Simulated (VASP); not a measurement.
# GaAs (I-4m2) in VASP: further runs

Runs on GaAs. Level: LDA. Tasks: electric field gradients.

All numbers are computed with VASP 6.6.1; they aren't measurements. Logs are shortened: lines on timing, memory, paths and dates and some standing lists are left out, and cuts for length are marked.

## Step 1: The cell of the first run

The structure is tetragonal, space group I-4m2 (No. 119). Conventional cell: a = 3.987 Å, b = 3.987 Å, c = 5.681 Å, α = 90.00°, β = 90.00°, γ = 90.00°. Ga (site symmetry -4m2) has 4 As at 2.45 Å within 3.2 Å. Within 3.2 Å of As (site symmetry -4m2) lie 4 Ga at 2.45 Å.

## Step 2: Electric field gradients, LDA

Contents of INCAR:

```
SYSTEM = GaAs
PREC = Accurate ; ENCUT = 400
EDIFF = 1E-8 ; ISMEAR = 0
SIGMA = 0.01 ; LREAL = .False.
LASPH = .True. ; NELM = 120
ALGO = Normal ; ISIF = 2
LWAVE = .False. ; LCHARG = .False.
GGA = CA ; LEFG = .True.
NBANDS = 16 ; GGA_COMPAT = .False.
```

Contents of KPOINTS:

```
Automatic mesh
0
Gamma
  12 12 12
  0 0 0
```

Contents of POSCAR:

```
GaAs
1.0
    0.0000000000      2.8194337500      2.8406325000
    2.8194337500      0.0000000000      2.8406325000
    2.8194337500      2.8194337500      0.0000000000
Ga As
1 1
Direct
    0.0000000000      0.0000000000      0.0000000000
    0.2500000000      0.2500000000      0.2500000000
```

Potentials or basis: VASP PAW LDA potentials, release 64 (Ga_d, As).

Run with:

```sh
$ cat potpaw_LDA.64/Ga_d/POTCAR potpaw_LDA.64/As/POTCAR > POTCAR
$ mpirun -np 1 vasp_std > vasp.out
```

OUTCAR:

```text
SYSTEM = GaAs
   PREC = Accurate
   ENCUT = 400
   EDIFF = 1E-8
   ISMEAR = 0
   LREAL = .False.
   LASPH = .True.
   NELM = 120
   ISIF = 2
   GGA = CA

 ion  position               nearest neighbor table
   1  0.000  0.000  0.000-   2 2.45   2 2.45   2 2.45   2 2.45
   2  0.250  0.250  0.250-   1 2.45   1 2.45   1 2.45   1 2.45

  LATTYP: Found a body centered tetragonal cell.
 ALAT       =     3.9872814475
 C/A-ratio  =     1.4248467471

  Lattice vectors:

 A1 = (  -2.8194337500,   0.0000000000,   2.8406325000)
 A2 = (   2.8194337500,   0.0000000000,   2.8406325000)
 A3 = (   0.0000000000,   2.8194337500,  -2.8406325000)

Analysis of symmetry for initial positions (statically):
=====================================================================
 Subroutine PRICEL returns:
 Original cell was already a primitive cell.

 Routine SETGRP: Setting up the symmetry group for a
 body centered tetragonal supercell.

 Subroutine GETGRP returns: Found  8 space group operations
 (whereof  8 operations were pure point group operations)
 out of a pool of 16 trial point group operations.

The static configuration has the point symmetry D_2d.

Analysis of symmetry for dynamics (positions and initial velocities):
=====================================================================
 Subroutine PRICEL returns:
 Original cell was already a primitive cell.

 Routine SETGRP: Setting up the symmetry group for a
 body centered tetragonal supercell.

 Subroutine GETGRP returns: Found  8 space group operations
 (whereof  8 operations were pure point group operations)
 out of a pool of 16 trial point group operations.

The dynamic configuration has the point symmetry D_2d.

 Subroutine INISYM returns: Found  8 space group operations
 (whereof  8 operations are pure point group operations),
 and found     1 'primitive' translations

----------------------------------------------------------------------------------------

                                     Primitive cell

  volume of cell :      45.1615

  direct lattice vectors                    reciprocal lattice vectors
     0.000000000  2.819433750  2.840632500    -0.177340574  0.177340574  0.176017137
     2.819433750  0.000000000  2.840632500     0.177340574 -0.177340574  0.176017137
     2.819433750  2.819433750  0.000000000     0.177340574  0.177340574 -0.176017137

  length of vectors
     4.002299298  4.002299298  3.987281447     0.306400703  0.306400703  0.306400703

  position of ions in fractional coordinates (direct lattice)
     0.000000000  0.000000000  0.000000000
     0.250000000  0.250000000  0.250000000

  ion indices of the primitive-cell ions
   primitive index   ion index
                 1           1
                 2           2

----------------------------------------------------------------------------------------

 KPOINTS: Automatic mesh

Automatic generation of k-mesh.
 Grid dimensions read from file:
 generate k-points for:   12   12   12

 Generating k-lattice:

  Cartesian coordinates                     Fractional coordinates (reciprocal lattice)
    -0.014778381  0.014778381  0.014668095     0.083333333  0.000000000  0.000000000
     0.014778381 -0.014778381  0.014668095     0.000000000  0.083333333  0.000000000
     0.014778381  0.014778381 -0.014668095     0.000000000  0.000000000  0.083333333

  Length of vectors
     0.025533392  0.025533392  0.025533392

  Shift w.r.t. Gamma in fractional coordinates (k-lattice)
     0.000000000  0.000000000  0.000000000

 Subroutine IBZKPT returns following result:
 ===========================================

 Found    163 irreducible k-points:

 Following reciprocal coordinates:
            Coordinates               Weight
  0.000000  0.000000  0.000000      1.000000
  0.083333  0.000000  0.000000      8.000000
  0.166667  0.000000  0.000000      8.000000
  0.250000  0.000000  0.000000      8.000000
  0.333333  0.000000  0.000000      8.000000
  0.416667  0.000000  0.000000      8.000000
[... 16 lines left out ...]
  0.500000  0.166667  0.000000      8.000000
 -0.416667  0.166667  0.000000      8.000000
 [... further k-points ...]
   k-points           NKPTS =    163   k-points in BZ     NKDIM =    163   number of bands    NBANDS=     16
   number of dos      NEDOS =    301   number of ions     NIONS =      2
   total plane-waves  NPLWV =  21952
   dimension x,y,z NGX =    28 NGY =   28 NGZ =   28
   dimension x,y,z NGXF=    56 NGYF=   56 NGZF=   56
   ions per type =               1   1
   NGX,Y,Z   is equivalent  to a cutoff of  11.63, 11.63, 11.67 a.u.
   NGXF,Y,Z  is equivalent  to a cutoff of  23.26, 23.26, 23.35 a.u.
 SYSTEM =  GaAs
   PREC   = accura    normal or accurate (medium, high low for compatibility)
   ISTART =      0    job   : 0-new  1-cont  2-samecut
   ICHARG =      2    charge: 1-file 2-atom 10-const
   ISPIN  =      1    spin polarized calculation?
   LNONCOLLINEAR =      F non collinear calculations
   LSORBIT =      F    spin-orbit coupling
   LASPH  =      T    aspherical Exc in radial PAW
   ENCUT  =  400.0 eV  29.40 Ry    5.42 a.u.   6.53  6.53  6.50*2*pi/ulx,y,z
   NELM   =    120;   NELMIN=  2; NELMDL= -5     # of ELM steps
   EDIFF  = 0.1E-07   stopping-criterion for ELM
   LREAL  =      F    real-space projection
   EDIFFG = 0.1E-06   stopping-criterion for IOM
   NSW    =      0    number of steps for IOM
   IBRION =     -1    ionic relax: 0-MD 1-quasi-New 2-CG
   NFREE  =      0    steps in history (QN), initial steepest desc. (CG)
   ISIF   =      2    stress and relaxation
   ISYM   =      2    0-nonsym 1-usesym 2-fastsym
   POTIM  = 0.5000    time-step for ionic-motion
   TEBEG  =    0.0;   TEEND  =   0.0 temperature during run
   PSTRESS=    0.0 pullay stress
   NELECT =      18.0000    total number of electrons
   NUPDOWN=      -1.0000    fix difference up-down
   EMIN   =  10.00;   EMAX   =-10.00  energy-range for DOS
   EFERMI =   0.00;   METHOD = LEGACY
   ISMEAR =     0;   SIGMA  =   0.01  broadening in eV -4-tet -1-fermi 0-gaus
   EFERMI_NEDOS =   21; number of points for ismear=-14 and -15
   IALGO  =     38    algorithm
   IMIX   =      4    mixing-type and parameters
     AMIX     =   0.40;   BMIX     =  1.00
     AMIX_MAG =   1.60;   BMIX_MAG =  1.00
  volume/ion in A,a.u.               =      22.58       152.38
  Fermi-wavevector in a.u.,A,eV,Ry     =   1.204785  2.276713 19.748935  1.451506
  Thomas-Fermi vector in A             =   2.340500
   LORBIT       =      0    0 simple, 1 ext, 2 COOP (PROOUT), +10 PAW based schemes
   GGA     = CA    functional components
   LHFCALC =     F    Hartree Fock is set to
   AEXX    =    0.0000 exact exchange contribution
   IVDW    =     0    specifies the selected vdW correction
   LEPSILON=     F    determine dielectric tensor
   LRPA    =     F    only Hartree local field effects (RPA)
 non-spin polarized calculation
 Gauss-broadening in eV      SIGMA  =   0.01
  energy-cutoff  :      400.00
  volume of cell :       45.16
 maximum number of plane-waves:       869
 NGX is ok and might be reduce to    28

 number of electron      17.9999985 magnetization

 Free energy of the ion-electron system (eV)
  ---------------------------------------------------
  ext. energy  EPLUGINS =         0.00000000
  ---------------------------------------------------
  free energy    TOTEN  =        -9.63622634 eV

  energy without entropy =       -9.63622634  energy(sigma->0) =       -9.63622634

 E-fermi :   3.9034     XC(G=0):  -9.9144

 val. band max:        3.8176966006   @ k =   0.0000   0.0000   0.0000
 cond. band min:       4.1379093973   @ k =   0.0000   0.0000   0.0000
 fundamental gap:      0.3202127968
 Fermi energy:         3.9033814994

 k-point     1 :       0.0000    0.0000    0.0000
  band No.  band energies     occupation
      1     -11.1239      2.00000
      2     -11.1221      2.00000
      3     -11.1221      2.00000
      4     -11.0450      2.00000
      5     -11.0440      2.00000
      6      -8.9637      2.00000
[... 8 lines left out ...]
     15      13.8995      0.00000
     16      14.0479      0.00000
[... 419 lines left out ...]
 k-point    24 :      -0.4167    0.1667    0.0000
  band No.  band energies     occupation
      1     -11.2036      2.00000
      2     -11.1000      2.00000
      3     -11.0957      2.00000
      4     -11.0440      2.00000
      5     -11.0423      2.00000
      6      -7.0109      2.00000
[... 8 lines left out ...]
     15      14.1361      0.00000
     16      14.7653      0.00000

 [... further k-points ...]

------------------------ aborting loop because EDIFF is reached ----------------------------------------

  FORCE on cell =-STRESS in cart. coord.  units (eV):
  Direction    XX          YY          ZZ          XY          YZ          ZX
  --------------------------------------------------------------------------------------
  -------------------------------------------------------------------------------------
  Total       -0.4520157     -0.4520157     -0.5867935      0.0000000      0.0000000      0.0000000
  in kB      -16.0359725    -16.0359725    -20.8174250      0.0000000      0.0000000      0.0000000
  external PRESSURE =     -17.6297900 kB  Pullay stress =       0.0000000 kB

 VOLUME and BASIS-vectors are now :
 -----------------------------------------------------------------------------
  energy-cutoff  :      400.00
  volume of cell :       45.16
      direct lattice vectors                 reciprocal lattice vectors
     0.000000000  2.819433750  2.840632500    -0.177340574  0.177340574  0.176017137
     2.819433750  0.000000000  2.840632500     0.177340574 -0.177340574  0.176017137
     2.819433750  2.819433750  0.000000000     0.177340574  0.177340574 -0.176017137

 POSITION                                       TOTAL-FORCE (eV/Angst)
 -----------------------------------------------------------------------------------
      0.00000      0.00000      0.00000         0.000000      0.000000      0.000000
      1.40972      1.40972      1.42032        -0.000000     -0.000000     -0.000000
 -----------------------------------------------------------------------------------
    total drift:                                0.000001      0.000001      0.000000

  FREE ENERGIE OF THE ION-ELECTRON SYSTEM (eV)
  ---------------------------------------------------
  free  energy   TOTEN  =        -9.6362263358 eV

  energy  without entropy=       -9.6362263358  energy(sigma->0) =       -9.63622634

 Electric field gradients (V/A^2)
---------------------------------------------------------------------
 ion       V_xx      V_yy      V_zz      V_xy      V_xz      V_yz
---------------------------------------------------------------------
   1       0.609     0.609    -1.217     0.004     0.003     0.003
   2      -0.905    -0.905     1.809    -0.000    -0.000    -0.000
---------------------------------------------------------------------

 Electric field gradients after diagonalization (V/A^2)
 (convention: |V_zz| > |V_xx| > |V_yy|)
----------------------------------------------------------------------
 ion       V_xx      V_yy      V_zz     asymmetry (V_yy - V_xx)/ V_zz
----------------------------------------------------------------------
   1       0.612     0.605    -1.217       0.006
   2      -0.905    -0.904     1.809       0.000
----------------------------------------------------------------------

           NMR quadrupolar parameters

 Cq : quadrupolar parameter    Cq=e*Q*V_zz/h
 eta: asymmetry parameters     (V_yy - V_xx)/ V_zz
 Q  : nuclear electric quadrupole moment in mb (millibarn)
----------------------------------------------------------------------
 ion       Cq(MHz)       eta       Q (mb)
----------------------------------------------------------------------
   1      -0.003       0.006       1.000
   2       0.004       0.000       1.000
----------------------------------------------------------------------
```

Run time: 66 s. Hardware: 1 thread of Intel Xeon 8481C, shared host; peak memory 0.2 GiB.

What came out:

```yaml
Free_energy: -9.6362 eV
Pressure: -1.8 GPa
Band_gap_on_the_k_mesh: 0.32 eV
Largest_electric_field_gradient_by_atom: Ga -1.2; As +1.8 V/Å²
```

Electric field gradients, principal values (V/Å²):
| atom | least | middle | greatest (by size) |
| --- | --- | --- | --- |
| 1 Ga | 0.605 | 0.612 | -1.217 |
| 2 As | -0.904 | -0.905 | 1.809 |

Caveat: semilocal functionals underestimate gaps, and a narrow one can read as zero; without QUAD_EFG the Cq values of the log hold for a quadrupole moment of 1 mb, not for the nuclei.

(Continued in part 2 of 2.)
